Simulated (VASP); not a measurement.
# NaH13O7 in VASP: notebook

Runs on NaH13O7. Level: PBEsol. Tasks: single point.

Everything below comes from runs of VASP 6.6.1. Logs are shortened: lines on timing, memory, paths and dates and some standing lists are left out, and cuts for length are marked.

## (1) The cell of the first run

The cell holds a disordered packing, 21 atoms: a = 6.628 Å, b = 6.628 Å, c = 6.628 Å, α = 90.00°, β = 90.00°, γ = 90.00°.

## (2) Single point, PBEsol

INCAR

```
  PREC = Accurate
  ENCUT = 520
  EDIFF = 1E-6
  ISMEAR = -1
  SIGMA = 0.05
  LREAL = F
  LASPH = T
  NELM = 120
  ALGO = Normal
  ISIF = 2
  LWAVE = F
  LCHARG = F
  GGA = PS
  NBANDS = 47
  GGA_COMPAT = F
```

KPOINTS

```
Automatic mesh
0
Gamma
  1 1 1
```

POSCAR

```
NaH13O7
1.0
    6.6282230000      0.0000000000      0.0000000000
    0.0000000000      6.6282230000      0.0000000000
    0.0000000000      0.0000000000      6.6282230000
O H Na
7 13 1
Direct
    0.4610285442      0.5377157648      0.3055268358
    0.0608307838      0.7359740310      0.7299995791
    0.2997636018     -0.0643007937      0.2229556851
    0.8110167687      0.3871776794      0.3826817535
    0.6667397883      0.0464528728      0.0663224517
    0.3382957996      0.3399402826      0.7613051039
    1.0193833249      0.6766972083      0.2408186930
    0.4714084001      0.6748716813      0.3216850127
    0.6083832726      0.4728567521      0.3266184617
    0.0341267939      0.7299392311      0.5900073066
    0.0583112548      0.8794363135      0.7589062710
    0.2710077799      0.0626261367      0.2888707878
    0.1544154444     -0.1290089365      0.2235742521
    0.8083011088      0.4091745254      0.5356337589
    0.9073774374      0.4993646110      0.3028715238
    0.5287540869      0.0052653630      0.1165772485
    0.7138715761      0.1274851495      0.1716900593
    0.3813088365      0.4113923144      0.6391758394
    0.4521423012      0.2488148030      0.7940891548
    0.8962432314      0.7393535190      0.2025128002
    0.2699516899      0.5796274507      0.0338099669
```

Potentials or basis: VASP PAW PBE potentials, release 64 (O, H, Na_pv).

Started as:

```bash
$ cat potpaw_PBE.64/O/POTCAR potpaw_PBE.64/H/POTCAR potpaw_PBE.64/Na_pv/POTCAR > POTCAR
$ mpirun -np 1 vasp_gam > vasp.out
```

OUTCAR:

```text
PREC = Accurate
   ENCUT = 520
   EDIFF = 1E-6
   ISMEAR = -1
   LREAL = F
   LASPH = T
   NELM = 120
   ISIF = 2
   GGA = PS

 ion  position               nearest neighbor table
   1  0.461  0.538  0.306-   8 0.92   9 1.08  21 2.22
   2  0.061  0.736  0.730-  10 0.95  11 0.97
   3  0.300  0.936  0.223-  12 0.97  13 1.05
   4  0.811  0.387  0.383-  14 1.02  15 1.11
   5  0.667  0.046  0.066-  17 0.93  16 1.01
   6  0.338  0.340  0.761-  18 0.98  19 0.99
   7  0.019  0.677  0.241-  20 0.95  21 2.25
   8  0.471  0.675  0.322-   1 0.92
   9  0.608  0.473  0.327-   1 1.08
  10  0.034  0.730  0.590-   2 0.95
  11  0.058  0.879  0.759-   2 0.97
  12  0.271  0.063  0.289-   3 0.97
  13  0.154  0.871  0.224-   3 1.05
  14  0.808  0.409  0.536-   4 1.02
  15  0.907  0.499  0.303-   4 1.11
  16  0.529  0.005  0.117-   5 1.01
  17  0.714  0.127  0.172-   5 0.93
  18  0.381  0.411  0.639-   6 0.98
  19  0.452  0.249  0.794-   6 0.99
  20  0.896  0.739  0.203-   7 0.95
  21  0.270  0.580  0.034-   1 2.22   7 2.25

  LATTYP: Found a simple cubic cell.
 ALAT       =     6.6282230000

  Lattice vectors:

 A1 = (   6.6282230000,   0.0000000000,   0.0000000000)
 A2 = (   0.0000000000,   6.6282230000,   0.0000000000)
 A3 = (   0.0000000000,   0.0000000000,   6.6282230000)

Analysis of symmetry for initial positions (statically):
=====================================================================
 Subroutine PRICEL returns:
 Original cell was already a primitive cell.

 Routine SETGRP: Setting up the symmetry group for a
 simple cubic supercell.

 Subroutine GETGRP returns: Found  1 space group operations
 (whereof  1 operations were pure point group operations)
 out of a pool of 48 trial point group operations.

The static configuration has the point symmetry C_1 .

Analysis of symmetry for dynamics (positions and initial velocities):
=====================================================================
 Subroutine PRICEL returns:
 Original cell was already a primitive cell.

 Routine SETGRP: Setting up the symmetry group for a
 simple cubic supercell.

 Subroutine GETGRP returns: Found  1 space group operations
 (whereof  1 operations were pure point group operations)
 out of a pool of 48 trial point group operations.

The dynamic configuration has the point symmetry C_1 .

[... 112 lines left out ...]
   EDIFF  = 0.1E-05   stopping-criterion for ELM
   LREAL  =      F    real-space projection
   EDIFFG = 0.1E-04   stopping-criterion for IOM
   NSW    =      0    number of steps for IOM
   IBRION =     -1    ionic relax: 0-MD 1-quasi-New 2-CG
   NFREE  =      0    steps in history (QN), initial steepest desc. (CG)
   ISIF   =      2    stress and relaxation
   ISYM   =      2    0-nonsym 1-usesym 2-fastsym
   POTIM  = 0.5000    time-step for ionic-motion
   TEBEG  =    0.0;   TEEND  =   0.0 temperature during run
   PSTRESS=    0.0 pullay stress
   NELECT =      62.0000    total number of electrons
   NUPDOWN=      -1.0000    fix difference up-down
   EMIN   =  10.00;   EMAX   =-10.00  energy-range for DOS
   EFERMI =   0.00;   METHOD = LEGACY
   ISMEAR =    -1;   SIGMA  =   0.05  broadening in eV -4-tet -1-fermi 0-gaus
   EFERMI_NEDOS =   21; number of points for ismear=-14 and -15
   IALGO  =     38    algorithm
   IMIX   =      4    mixing-type and parameters
     AMIX     =   0.40;   BMIX     =  1.00
     AMIX_MAG =   1.60;   BMIX_MAG =  1.00
  volume/ion in A,a.u.               =      13.87        93.58
  Fermi-wavevector in a.u.,A,eV,Ry     =   0.977556  1.847313 13.001940  0.955616
  Thomas-Fermi vector in A             =   2.108263
   LORBIT       =      0    0 simple, 1 ext, 2 COOP (PROOUT), +10 PAW based schemes
   GGA     = PS    functional components
   LHFCALC =     F    Hartree Fock is set to
   AEXX    =    0.0000 exact exchange contribution
   IVDW    =     0    specifies the selected vdW correction
   LEPSILON=     F    determine dielectric tensor
   LRPA    =     F    only Hartree local field effects (RPA)
 non-spin polarized calculation
  energy-cutoff  :      520.00
  volume of cell :      291.20
 maximum number of plane-waves:      3905
 NGX is ok and might be reduce to    50

 number of electron      61.9999988 magnetization

 Free energy of the ion-electron system (eV)
  ---------------------------------------------------
  ext. energy  EPLUGINS =         0.00000000
  ---------------------------------------------------
  free energy    TOTEN  =      -101.51727781 eV

  energy without entropy =     -101.51727781  energy(sigma->0) =     -101.51727781

 E-fermi :  -2.3908     XC(G=0):  -5.8162

 val. band max:       -3.6199628271   @ k =   0.0000   0.0000   0.0000
 cond. band min:       0.1456923906   @ k =   0.0000   0.0000   0.0000
 fundamental gap:      3.7656552178
 Fermi energy:        -2.3908135156

 k-point     1 :       0.0000    0.0000    0.0000
  band No.  band energies     occupation
      1     -24.5099      2.00000
      2     -24.4464      2.00000
      3     -24.4358      2.00000
      4     -22.8707      2.00000
      5     -22.8042      2.00000
      6     -22.6042      2.00000
[... 35 lines left out ...]
     42       6.1748      0.00000
     43       6.2249      0.00000
 [bands above 43 left out]

------------------------ aborting loop because EDIFF is reached ----------------------------------------

  FORCE on cell =-STRESS in cart. coord.  units (eV):
  Direction    XX          YY          ZZ          XY          YZ          ZX
  --------------------------------------------------------------------------------------
  -------------------------------------------------------------------------------------
  Total       -1.3512413      2.5731029     -1.4483827      0.6904006      2.2193250      1.7937481
  in kB       -7.4345066     14.1571687     -7.9689773      3.7985725     12.2106884      9.8691718
  external PRESSURE =      -0.4154384 kB  Pullay stress =       0.0000000 kB

 VOLUME and BASIS-vectors are now :
 -----------------------------------------------------------------------------
  energy-cutoff  :      520.00
  volume of cell :      291.20
      direct lattice vectors                 reciprocal lattice vectors
     6.628223000  0.000000000  0.000000000     0.150869999  0.000000000  0.000000000
     0.000000000  6.628223000  0.000000000     0.000000000  0.150869999  0.000000000
     0.000000000  0.000000000  6.628223000     0.000000000  0.000000000  0.150869999

 POSITION                                       TOTAL-FORCE (eV/Angst)
 -----------------------------------------------------------------------------------
      3.05580      3.56410      2.02510         0.907153     -4.148714     -0.140863
      0.40320      4.87820      4.83860         0.454466      0.108473      1.655502
      1.98690      6.20202      1.47780        -0.845568      0.137073     -0.106842
      5.37560      2.56630      2.53650        -0.196693      0.216357      1.045818
      4.41930      0.30790      0.43960        -1.648185     -1.532338     -1.442618
      2.24230      2.25320      5.04610         0.647370     -0.265816      0.272590
[... 13 lines left out ...]
      5.94050      4.90060      1.34230        -1.189309      0.807047     -0.661157
      1.78930      3.84190      0.22410        -0.350190     -0.140546     -0.498002
 -----------------------------------------------------------------------------------
    total drift:                               -0.000412     -0.002756      0.001319

  FREE ENERGIE OF THE ION-ELECTRON SYSTEM (eV)
  ---------------------------------------------------
  free  energy   TOTEN  =      -101.5172778051 eV

  energy  without entropy=     -101.5172778051  energy(sigma->0) =     -101.51727781
```

stdout:

```text
POSCAR found type information on POSCAR O H Na
 POSCAR found :  3 types and      21 ions
 scaLAPACK will be used
 -----------------------------------------------------------------------------
|                                                                             |
|                                                                             |
|     You have a (more or less) 'large supercell' and for larger cells it     |
|     might be more efficient to use real-space projection operators.         |
|     Therefore, try LREAL= Auto in the INCAR file.                           |
|     Mind: For very accurate calculation, you might also keep the            |
|     reciprocal projection scheme (i.e. LREAL=.FALSE.).                      |
|                                                                             |
 -----------------------------------------------------------------------------

 -----------------------------------------------------------------------------
|                                                                             |
|                                                                             |
|     You enforced a specific xc type in the INCAR file but a different       |
|     I HOPE YOU KNOW WHAT YOU ARE DOING!                                     |
|                                                                             |
 -----------------------------------------------------------------------------

 LDA part: xc-table for (Slater+PW92), standard interpolation
 POSCAR, INCAR and KPOINTS ok, starting setup
 FFT: planning ... GRIDC
 FFT: planning ... GRID_SOFT
 FFT: planning ... GRID
 WAVECAR not read
 entering main loop
```

It took 32 s on 1 thread of Intel Xeon 8481C, shared host; peak memory 0.33 GiB.

Results:

| Property | Result |
| --- | --- |
| Free energy | -101.5173 eV |
| Pressure | 0.0 GPa |
| Largest force | 4.249 eV/Å |

Forces in eV/Å, atoms in the order of the input:
```
O    0.907 -4.149 -0.141
O    0.454  0.108  1.656
O   -0.846  0.137 -0.107
O   -0.197  0.216  1.046
O   -1.648 -1.532 -1.443
O    0.647 -0.266  0.273
O    0.317 -0.658  0.489
H    0.211  3.550  0.636
H   -0.989  0.522 -0.013
H   -0.145 -0.316 -1.994
H   -0.105  0.194  0.207
H    0.248  0.512  0.226
H    0.903 -0.934  0.150
H    0.491 -0.068 -2.173
H    0.180  0.063  1.225
H    0.581  0.007 -0.430
H    1.080  1.625  1.793
H   -0.140  0.063 -0.255
H   -0.410  0.259  0.014
H   -1.189  0.807 -0.661
Na  -0.350 -0.141 -0.498
```

Levels at points of the mesh, in eV from the Fermi level:
| k point | band 27 | band 28 | band 29 | band 30 | band 31 | band 32 | band 33 | band 34 | band 35 | band 36 |
| --- | --- | --- | --- | --- | --- | --- | --- | --- | --- | --- |
| (0.00, 0.00, 0.00) | -2.20 | -2.07 | -1.94 | -1.50 | -1.23 | 2.54 | 5.42 | 5.86 | 6.02 | 6.12 |

Caveat: the k points lie up to 0.95 Å⁻¹ apart, too coarse for converged energies, forces and pressures; the PAW data sets were made with another functional, which shifts forces and pressure a little.

## (3) Single point, PBEsol

INCAR

```
PREC     = Accurate       # precision mode
ENCUT    = 520            # plane-wave cutoff, eV
EDIFF    = 1E-6           # SCF threshold, eV
ISMEAR   = -1             # smearing method
SIGMA    = 0.05           # smearing width, eV
LREAL    = False          # projectors in reciprocal space
LASPH    = True           # aspherical terms in the spheres
NELM     = 120            # most SCF steps
ALGO     = Normal         # electronic algorithm
ISIF     = 2              # what is computed and relaxed
LWAVE    = False          # write WAVECAR
LCHARG   = False          # write CHGCAR
GGA      = PS             # functional
NBANDS   = 47             # bands
GGA_COMPAT= False
```

KPOINTS is that of step 2.

POSCAR

```
NaH13O7
1.0
    6.6282230000      0.0000000000      0.0000000000
    0.0000000000      6.6282230000      0.0000000000
    0.0000000000      0.0000000000      6.6282230000
O H Na
7 13 1
Direct
    0.4350487303      0.5151305259      0.3622237815
    0.0939165746      0.7425670500      0.7352951161
    0.2916467958     -0.0394977658      0.2774046679
    0.8458979126      0.3643963095      0.3087856278
    0.7040197652      0.0531665878      0.0865541187
    0.3402872836      0.3149562107      0.7398061290
    0.9838685271      0.7381616460      0.2574294800
    0.4330421593      0.6615347733      0.3880527254
    0.5802309307      0.4802946431      0.3530810596
    0.0841401987      0.7233311251      0.5861752086
    0.0220722809      0.8695090675      0.7662083789
    0.2700271249      0.0247275929      0.4067756924
    0.1651724753     -0.1353303895      0.2831075539
    0.9032888604      0.3040935708      0.4310808493
    0.9003921564      0.5201394099      0.2999295588
    0.5730796927      0.0057934080      0.1404448824
    0.7291094461      0.1854946643      0.1436735004
    0.3845827155      0.3993528884      0.6216145715
    0.4568947062      0.2492975870      0.7963522048
    0.8765396095      0.8261037687      0.2054245912
    0.2279042211      0.5853152497      0.0287256479
```

Potentials or basis: VASP PAW PBE potentials, release 64 (O, H, Na_pv).

Started as:

```bash
$ cat potpaw_PBE.64/O/POTCAR potpaw_PBE.64/H/POTCAR potpaw_PBE.64/Na_pv/POTCAR > POTCAR
$ mpirun -np 1 vasp_gam > vasp.out
```

Run time: 31 s. Hardware: 1 thread of Intel Xeon 8481C, shared host; peak memory 0.33 GiB.

The run converged. Its results:

```
Free energy   : -102.0104 eV
Pressure      : -2.0 GPa
Largest force : 1.558 eV/Å
```

Forces on the atoms (eV/Å):
```
O    0.034  0.394  0.197
O   -0.051  0.346 -0.530
O    0.206 -0.580  0.262
O    0.016  1.416  0.292
O   -0.681 -1.242 -0.647
O   -0.563  0.934 -0.425
O    0.175 -1.124  0.359
H   -0.078  0.046 -0.122
H    0.241 -0.296 -0.101
H   -0.263  0.243  0.676
H    0.247 -0.572 -0.215
H    0.456  0.616  0.348
H   -0.471 -0.083 -0.760
H   -0.122  0.202 -0.354
H   -0.044 -0.546 -0.144
H    0.097  0.370  0.030
H    0.412  0.673  0.708
H   -0.068 -0.549  0.324
H    0.624 -0.327  0.113
H    0.135  0.179  0.000
Na  -0.302 -0.098 -0.011
```

Stress tensor (GPa, compression positive):
```
-1.28  0.27  0.31
 0.27 -2.06  0.81
 0.31  0.81 -2.53
```

Levels at points of the mesh, in eV from the Fermi level:
| k point | band 27 | band 28 | band 29 | band 30 | band 31 | band 32 | band 33 | band 34 | band 35 | band 36 |
| --- | --- | --- | --- | --- | --- | --- | --- | --- | --- | --- |
| (0.00, 0.00, 0.00) | -2.54 | -2.23 | -2.00 | -1.30 | -1.22 | 2.28 | 5.28 | 5.65 | 5.85 | 6.09 |

Caveat: the k points lie up to 0.95 Å⁻¹ apart, too coarse for converged energies, forces and pressures; the atoms stand as in a frame of molecular dynamics; the PAW data sets were made with another functional, which shifts forces and pressure a little.

## (4) Single point, PBEsol

INCAR

```
SYSTEM = NaH13O7
  ALGO = Normal
  EDIFF = 1E-6
  ENCUT = 520
  GGA = PS
  GGA_COMPAT = .FALSE.
  ISIF = 2
  ISMEAR = -1
  LASPH = .TRUE.
  LCHARG = .FALSE.
  LREAL = .FALSE.
  LWAVE = .FALSE.
  NBANDS = 47
  NELM = 120
  PREC = Accurate
  SIGMA = 0.05
```

KPOINTS

```
k-points
0
G
  1 1 1
  0 0 0
```

POSCAR

```
NaH13O7
1.0
    6.6282230000      0.0000000000      0.0000000000
    0.0000000000      6.6282230000      0.0000000000
    0.0000000000      0.0000000000      6.6282230000
O H Na
7 13 1
Direct
    0.4886377540      0.5137877829      0.3313256057
    0.0539511118      0.7089984752      0.7462030170
    0.2695745149     -0.0487159228      0.2500670240
    0.8272051197      0.3737502495      0.3557816326
    0.6823699203      0.0291631709      0.0591108658
    0.3451754716      0.3915076484      0.7683054719
    0.9987141350      0.6954201752      0.2320531461
    0.4971166480      0.6532067494      0.3979497974
    0.6255824525      0.4679836511      0.3513611416
    0.0374308468      0.7270576141      0.5929190976
   -0.0280165589      0.8079541078      0.8181680067
    0.2363831151      0.0752841297      0.1796258213
    0.1416971034     -0.1468568574      0.2630418439
    0.8866026384      0.3365457077      0.4793139881
    0.9174857273      0.4756025861      0.2863814329
    0.5422418648      0.0107268570      0.1131675865
    0.7370753820      0.1326901645      0.1529972664
    0.3146092097      0.4139269303      0.6217503545
    0.4262379223      0.2670700729      0.7730880509
    0.8751666925      0.7715793509      0.1775739893
    0.2322794511      0.5809098457      0.0086146770
```

Started as:

```bash
$ cat potpaw_PBE.64/O/POTCAR potpaw_PBE.64/H/POTCAR potpaw_PBE.64/Na_pv/POTCAR > POTCAR
$ mpirun -np 1 vasp_gam > vasp.out
```

It took 27 s on 1 thread of Intel Xeon 8481C, shared host; peak memory 0.32 GiB.

Results (log left out):

```yaml
Free_energy: -101.4294 eV
Pressure: -1.1 GPa
Largest_force: 3.976 eV/Å
```

Forces on the atoms (eV/Å):
```
O   -2.437  3.038  0.802
O   -0.022  0.134 -1.954
O    0.794  0.095  0.130
O   -0.233 -0.996 -1.495
O   -0.526  0.372  0.647
O    0.055 -0.690 -1.082
O   -1.504  0.643 -0.470
H   -0.491 -1.624 -1.069
H    1.537 -1.001  0.110
H   -0.019  0.026  2.027
H   -0.197  0.069 -0.433
H   -0.433 -0.044  0.137
H    0.004  0.030 -0.619
H    0.746 -0.410  1.462
H    0.203  1.167  0.150
H    0.550 -0.322 -0.123
H   -0.033 -0.196 -0.274
H    0.560 -0.134  0.875
H   -0.159  0.420 -0.101
H    1.425 -0.907  0.743
Na   0.179  0.330  0.537
```

Stress tensor (GPa, compression positive):
```
 0.93 -0.51 -0.30
-0.51 -1.33 -0.66
-0.30 -0.66 -2.82
```

Levels at points of the mesh, in eV from the Fermi level:
| k point | band 28 | band 29 | band 30 | band 31 | band 32 | band 33 | band 34 | band 35 |
| --- | --- | --- | --- | --- | --- | --- | --- | --- |
| (0.00, 0.00, 0.00) | -2.38 | -2.17 | -1.60 | -1.23 | 2.04 | 5.13 | 5.33 | 5.42 |

Caveat: the k points lie up to 0.95 Å⁻¹ apart, too coarse for converged energies, forces and pressures; the PAW data sets were made with another functional, which shifts forces and pressure a little.

(Part 1 of 2 ends here.)
